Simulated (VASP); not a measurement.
# GaPH2 in VASP: notebook, part 2 of 2

VASP 6.6.1. The steps go on from the part before.

## Step 4: Single point, PBE+D3(BJ)

This run uses another cell than the first one.

File INCAR:

```
SYSTEM = GaPH2
  ALGO = Normal
  DIPOL = 0.5 0.5 0.501
  EDIFF = 1E-6
  ENCUT = 400
  GGA = PE
  GGA_COMPAT = .FALSE.
  IDIPOL = 3
  ISIF = 2
  ISMEAR = 0
  IVDW = 12
  LASPH = .TRUE.
  LCHARG = .FALSE.
  LDIPOL = .TRUE.
  LREAL = .FALSE.
  LWAVE = .FALSE.
  NBANDS = 18
  NELM = 120
  NELMDL = -8
  PREC = Accurate
  SIGMA = 0.02
```

File KPOINTS:

```
k-points
0
G
  9 9 1
  0 0 0
```

File POSCAR:

```
GaPH2
1.0
    3.8000000000      0.0000000000      0.0000000000
   -1.9000000000      3.2908965344      0.0000000000
    0.0000000000      0.0000000000     32.0000000000
Ga P H
1 1 2
Direct
    0.3333333333      0.6666666667      0.5118176570
    0.6666666667      0.3333333333      0.4886367597
    0.3333333333      0.6666666667      0.5579296116
    0.6666666667      0.3333333333      0.4465233616
```

Potentials or basis: VASP PAW PBE potentials, release 64 (Ga_d, P, H).

The run is started by

```bash
$ cat potpaw_PBE.64/Ga_d/POTCAR potpaw_PBE.64/P/POTCAR potpaw_PBE.64/H/POTCAR > POTCAR
$ mpirun -np 1 vasp_std > vasp.out
```

OUTCAR:

```text
SYSTEM = GaPH2
   EDIFF = 1E-6
   ENCUT = 400
   GGA = PE
   ISIF = 2
   ISMEAR = 0
   IVDW = 12
   LASPH = .TRUE.
   LREAL = .FALSE.
   NELM = 120
   NELMDL = -8
   PREC = Accurate
 IVDW          = 12

 ion  position               nearest neighbor table
   1  0.333  0.667  0.512-   3 1.48   2 2.32   2 2.32   2 2.32
   2  0.667  0.333  0.489-   4 1.35   1 2.32   1 2.32   1 2.32
   3  0.333  0.667  0.558-   1 1.48
   4  0.667  0.333  0.447-   2 1.35

  LATTYP: Found a hexagonal cell.
 ALAT       =     3.8000000000
 C/A-ratio  =     8.4210526316

  Lattice vectors:

 A1 = (   3.8000000000,   0.0000000000,   0.0000000000)
 A2 = (  -1.9000000000,   3.2908965344,   0.0000000000)
 A3 = (   0.0000000000,   0.0000000000,  32.0000000000)

Analysis of symmetry for initial positions (statically):
=====================================================================
 Subroutine PRICEL returns:
 Original cell was already a primitive cell.

 Routine SETGRP: Setting up the symmetry group for a
 hexagonal supercell.

 Subroutine GETGRP returns: Found  6 space group operations
 (whereof  6 operations were pure point group operations)
 out of a pool of 24 trial point group operations.

The static configuration has the point symmetry C_3v.

Analysis of symmetry for dynamics (positions and initial velocities):
=====================================================================
 Subroutine PRICEL returns:
 Original cell was already a primitive cell.

 Routine SETGRP: Setting up the symmetry group for a
 hexagonal supercell.

 Subroutine GETGRP returns: Found  6 space group operations
 (whereof  6 operations were pure point group operations)
 out of a pool of 24 trial point group operations.

The dynamic configuration has the point symmetry C_3v.

 Subroutine INISYM returns: Found  6 space group operations
 (whereof  6 operations are pure point group operations),
 and found     1 'primitive' translations

----------------------------------------------------------------------------------------

                                     Primitive cell

  volume of cell :     400.1730

  direct lattice vectors                    reciprocal lattice vectors
     3.800000000  0.000000000  0.000000000     0.263157895  0.151934281  0.000000000
    -1.900000000  3.290896534  0.000000000     0.000000000  0.303868563  0.000000000
     0.000000000  0.000000000 32.000000000     0.000000000  0.000000000  0.031250000

  length of vectors
     3.800000000  3.800000000 32.000000000     0.303868563  0.303868563  0.031250000

  position of ions in fractional coordinates (direct lattice)
     0.333333333  0.666666667  0.511817657
     0.666666667  0.333333333  0.488636760
     0.333333333  0.666666667  0.557929612
     0.666666667  0.333333333  0.446523362

  ion indices of the primitive-cell ions
   primitive index   ion index
                 1           1
                 2           2
                 3           3
                 4           4

----------------------------------------------------------------------------------------

 KPOINTS: k-points

Automatic generation of k-mesh.
[... 32 lines left out ...]
  0.222222  0.222222  0.000000      6.000000
  0.333333  0.222222  0.000000     12.000000
  0.333333  0.333333  0.000000      2.000000
   k-points           NKPTS =     12   k-points in BZ     NKDIM =     12   number of bands    NBANDS=     18
   number of dos      NEDOS =    301   number of ions     NIONS =      4
   total plane-waves  NPLWV = 164640
   dimension x,y,z NGX =    28 NGY =   28 NGZ =  210
   dimension x,y,z NGXF=    56 NGYF=   56 NGZF=  420
   ions per type =               1   1   2
   NGX,Y,Z   is equivalent  to a cutoff of  12.25, 12.25, 10.91 a.u.
   NGXF,Y,Z  is equivalent  to a cutoff of  24.50, 24.50, 21.82 a.u.
 SYSTEM =  GaPH2
   PREC   = accura    normal or accurate (medium, high low for compatibility)
   ISTART =      0    job   : 0-new  1-cont  2-samecut
   ICHARG =      2    charge: 1-file 2-atom 10-const
   ISPIN  =      1    spin polarized calculation?
   LNONCOLLINEAR =      F non collinear calculations
   LSORBIT =      F    spin-orbit coupling
   LASPH  =      T    aspherical Exc in radial PAW
   ENCUT  =  400.0 eV  29.40 Ry    5.42 a.u.   6.20  6.20 52.18*2*pi/ulx,y,z
   NELM   =    120;   NELMIN=  2; NELMDL= -8     # of ELM steps
   EDIFF  = 0.1E-05   stopping-criterion for ELM
   LREAL  =      F    real-space projection
   EDIFFG = 0.1E-04   stopping-criterion for IOM
   NSW    =      0    number of steps for IOM
   IBRION =     -1    ionic relax: 0-MD 1-quasi-New 2-CG
   NFREE  =      0    steps in history (QN), initial steepest desc. (CG)
   ISIF   =      2    stress and relaxation
   ISYM   =      2    0-nonsym 1-usesym 2-fastsym
   POTIM  = 0.5000    time-step for ionic-motion
   TEBEG  =    0.0;   TEEND  =   0.0 temperature during run
   PSTRESS=    0.0 pullay stress
   NELECT =      20.0000    total number of electrons
   NUPDOWN=      -1.0000    fix difference up-down
   EMIN   =  10.00;   EMAX   =-10.00  energy-range for DOS
   EFERMI =   0.00;   METHOD = LEGACY
   ISMEAR =     0;   SIGMA  =   0.02  broadening in eV -4-tet -1-fermi 0-gaus
   EFERMI_NEDOS =   21; number of points for ismear=-14 and -15
   IALGO  =     38    algorithm
   IMIX   =      4    mixing-type and parameters
     AMIX     =   0.40;   BMIX     =  1.00
     AMIX_MAG =   1.60;   BMIX_MAG =  1.00
  volume/ion in A,a.u.               =     100.04       675.13
  Fermi-wavevector in a.u.,A,eV,Ry     =   0.603025  1.139553  4.947617  0.363640
  Thomas-Fermi vector in A             =   1.655853
   LORBIT       =      0    0 simple, 1 ext, 2 COOP (PROOUT), +10 PAW based schemes
   GGA     = PE    functional components
   LHFCALC =     F    Hartree Fock is set to
   AEXX    =    0.0000 exact exchange contribution
   IVDW    =    12    specifies the selected vdW correction
   LEPSILON=     F    determine dielectric tensor
   LRPA    =     F    only Hartree local field effects (RPA)
 non-spin polarized calculation
 Gauss-broadening in eV      SIGMA  =   0.02
  energy-cutoff  :      400.00
  volume of cell :      400.17
 maximum number of plane-waves:      7305
 NGX is ok and might be reduce to    28
   NGX = 13   NGY = 13   NGZ =105

 dipolmoment           0.000000      0.000000     -0.000007 electrons x Angstroem

 number of electron      20.0000000 magnetization

 dipolmoment           0.000000      0.000000      0.115322 electrons x Angstroem

 Free energy of the ion-electron system (eV)
  ---------------------------------------------------
  ext. energy  EPLUGINS =         0.00000000
  ---------------------------------------------------
  free energy    TOTEN  =       -15.26439854 eV

  energy without entropy =      -15.26439854  energy(sigma->0) =      -15.26439854

 E-fermi :  -4.2188     XC(G=0):  -1.5979

 val. band max:       -4.3302595157   @ k =   0.0000   0.0000   0.0000
 cond. band min:      -1.6898721392   @ k =   0.0000   0.0000   0.0000
 fundamental gap:      2.6403873765
 Fermi energy:        -4.2187807884

 k-point     1 :       0.0000    0.0000    0.0000
  band No.  band energies     occupation
      1     -18.1137      2.00000
      2     -18.0476      2.00000
      3     -18.0476      2.00000
      4     -17.8860      2.00000
      5     -17.8860      2.00000
      6     -16.0529      2.00000
[... 229 lines left out ...]
      5     -17.9046      2.00000
      6     -14.3435      2.00000
[... 10 lines left out ...]
     17       4.6240      0.00000
     18       4.6818      0.00000

------------------------ aborting loop because EDIFF is reached ----------------------------------------

 vacuum level on the upper side and lower side of the slab       (xc-potential included)         0.807        -0.827

 Edisp (eV)   -0.38035

 E8    (eV) :    -0.1560

  FORCE on cell =-STRESS in cart. coord.  units (eV):
  Direction    XX          YY          ZZ          XY          YZ          ZX
  --------------------------------------------------------------------------------------
  -------------------------------------------------------------------------------------
  Total       1.30442     1.30442     4.69100     0.00000     0.00000     0.00000
  in kB       5.22251     5.22251    18.78140     0.00000     0.00000     0.00000
  external pressure =        9.74 kB  Pullay stress =        0.00 kB

 VOLUME and BASIS-vectors are now :
 -----------------------------------------------------------------------------
  energy-cutoff  :      400.00
  volume of cell :      400.17
      direct lattice vectors                 reciprocal lattice vectors
     3.800000000  0.000000000  0.000000000     0.263157895  0.151934281  0.000000000
    -1.900000000  3.290896534  0.000000000     0.000000000  0.303868563  0.000000000
     0.000000000  0.000000000 32.000000000     0.000000000  0.000000000  0.031250000

 POSITION                                       TOTAL-FORCE (eV/Angst)
 -----------------------------------------------------------------------------------
     -0.00000      2.19393     16.37817         0.000000     -0.000000     -0.682357
      1.90000      1.09697     15.63638        -0.000000     -0.000000      1.123743
     -0.00000      2.19393     17.85375        -0.000000      0.000000      1.335273
      1.90000      1.09697     14.28875        -0.000000      0.000000     -1.776659
 -----------------------------------------------------------------------------------
    total drift:                                0.000003     -0.000002     -0.000400

  FREE ENERGIE OF THE ION-ELECTRON SYSTEM (eV)
  ---------------------------------------------------
  free  energy   TOTEN  =       -15.6447524168 eV

  energy  without entropy=      -15.6447524168  energy(sigma->0) =      -15.64475242

 vacuum level on the upper side and lower side of the slab         1.854         0.188
```

It took 5.4 min on 1 thread of Intel Xeon 8481C, shared host; peak memory 0.45 GiB.

What came out:

```yaml
Free_energy: -15.6448 eV
Largest_force: 1.777 eV/Å
Band_gap_on_the_k_mesh: 2.64 eV
Dispersion_energy_per_atom: -0.095 eV
```

Forces on the atoms (eV/Å):
```
Ga   0.000  0.000 -0.682
P    0.000  0.000  1.124
H    0.000  0.000  1.335
H    0.000  0.000 -1.777
```

## Step 5: Single point, PBE+D3(BJ)

This run uses another cell than the first one.

File INCAR:

```
PREC = Accurate
ENCUT = 400
EDIFF = 1E-6
ISMEAR = 0
SIGMA = 0.02
LREAL = F
LASPH = T
NELM = 120
ALGO = Normal
ISIF = 2
LWAVE = F
LCHARG = T
LDIPOL = T
IDIPOL = 3
DIPOL = 0.5 0.5 0.501
GGA = PE
IVDW = 12
LELF = T
LVHAR = T
LVACPOTAV = T
NBANDS = 18
GGA_COMPAT = F
NELMDL = -8
```

File KPOINTS:

```
Automatic mesh
0
Gamma
  9 9 1
```

File POSCAR:

```
GaPH2
1.0
    3.8780000000      0.0000000000      0.0000000000
   -1.9390000000      3.3584465159      0.0000000000
    0.0000000000      0.0000000000     32.0000000000
Ga P H
1 1 2
Direct
    0.3333333333      0.6666666667      0.5131332481
    0.6666666667      0.3333333333      0.4867726990
    0.3333333333      0.6666666667      0.5655702366
    0.6666666667      0.3333333333      0.4388827366
```

Potentials or basis: VASP PAW PBE potentials, release 64 (Ga_d, P, H).

The run is started by

```bash
$ cat potpaw_PBE.64/Ga_d/POTCAR potpaw_PBE.64/P/POTCAR potpaw_PBE.64/H/POTCAR > POTCAR
$ mpirun -np 1 vasp_std > vasp.out
```

OUTCAR:

```text
PREC = Accurate
   ENCUT = 400
   EDIFF = 1E-6
   ISMEAR = 0
   LREAL = F
   LASPH = T
   NELM = 120
   ISIF = 2
   GGA = PE
   IVDW = 12
   NELMDL = -8
 IVDW          = 12

 ion  position               nearest neighbor table
   1  0.333  0.667  0.513-   3 1.68   2 2.39   2 2.39   2 2.39
   2  0.667  0.333  0.487-   4 1.53   1 2.39   1 2.39   1 2.39
   3  0.333  0.667  0.566-   1 1.68
   4  0.667  0.333  0.439-   2 1.53

  LATTYP: Found a hexagonal cell.
 ALAT       =     3.8780000000
[... 445 lines left out ...]
  --------------------------------------------------------------------------------------
  -------------------------------------------------------------------------------------
  Total      -0.41374    -0.41374    -5.48583     0.00000    -0.00000    -0.00000
  in kB      -1.59055    -1.59055   -21.08902     0.00000    -0.00000    -0.00000
  external pressure =       -8.09 kB  Pullay stress =        0.00 kB

 VOLUME and BASIS-vectors are now :
 -----------------------------------------------------------------------------
  energy-cutoff  :      400.00
  volume of cell :      416.77
      direct lattice vectors                 reciprocal lattice vectors
     3.878000000  0.000000000  0.000000000     0.257864879  0.148878357  0.000000000
    -1.939000000  3.358446516  0.000000000     0.000000000  0.297756714  0.000000000
     0.000000000  0.000000000 32.000000000     0.000000000  0.000000000  0.031250000

 POSITION                                       TOTAL-FORCE (eV/Angst)
 -----------------------------------------------------------------------------------
     -0.00000      2.23896     16.42026         0.000000     -0.000000      0.793731
      1.93900      1.11948     15.57673        -0.000000      0.000000     -1.199090
     -0.00000      2.23896     18.09825        -0.000000      0.000000     -1.328225
      1.93900      1.11948     14.04425        -0.000000      0.000000      1.733585
 -----------------------------------------------------------------------------------
    total drift:                               -0.000002      0.000001      0.000746

  FREE ENERGIE OF THE ION-ELECTRON SYSTEM (eV)
  ---------------------------------------------------
  free  energy   TOTEN  =       -15.5864788267 eV

  energy  without entropy=      -15.5864788267  energy(sigma->0) =      -15.58647883

 vacuum level on the upper side and lower side of the slab         1.810         0.213
```

It used 170 s of CPU time on 1 thread of Intel Xeon 8481C, with other jobs on the host.

Results:

| Item | Value |
| --- | --- |
| Free energy | -15.5865 eV |
| Largest force | 1.734 eV/Å |
| Band gap on the k mesh | 2.54 eV |
| Dispersion energy per atom | -0.088 eV |

Forces in eV/Å, atoms in the order of the input:
```
Ga   0.000  0.000  0.794
P    0.000  0.000 -1.199
H    0.000  0.000 -1.328
H    0.000  0.000  1.734
```

Levels at points of the mesh, in eV from the valence-band top:
| k point | band 8 | band 9 | band 10 | band 11 | band 12 | band 13 |
| --- | --- | --- | --- | --- | --- | --- |
| (0.00, 0.00, 0.00) | -2.08 | 0.00 | 0.00 | 2.54 | 3.32 | 4.60 |

## Step 6: The runs side by side

```csv
cell,gap on the mesh (eV),largest force (eV/Å)
"a = 4.111, b = 4.111, c = 32.000 Å, angles 90.0, 90.0, 120.0°, 4 atoms, atomic positions A",1.80,1.72
"a = 4.111, b = 4.111, c = 32.000 Å, angles 90.0, 90.0, 120.0°, 4 atoms, atomic positions B",1.77,2.94
"a = 3.800, b = 3.800, c = 32.000 Å, angles 90.0, 90.0, 120.0°, 4 atoms, atomic positions C",2.64,1.78
"a = 3.878, b = 3.878, c = 32.000 Å, angles 90.0, 90.0, 120.0°, 4 atoms, atomic positions A",2.54,1.73
```

Alike in all rows: task single point; level PBE+D3(BJ); potentials or basis VASP PAW PBE potentials, release 64 (Ga_d, P, H); no spin polarisation; k mesh 9 × 9 × 1; cutoff (eV) 400; smearing gaussian 0.02 eV.

Total energies depend on the potentials used, so only differences within one code and one set of settings carry meaning.
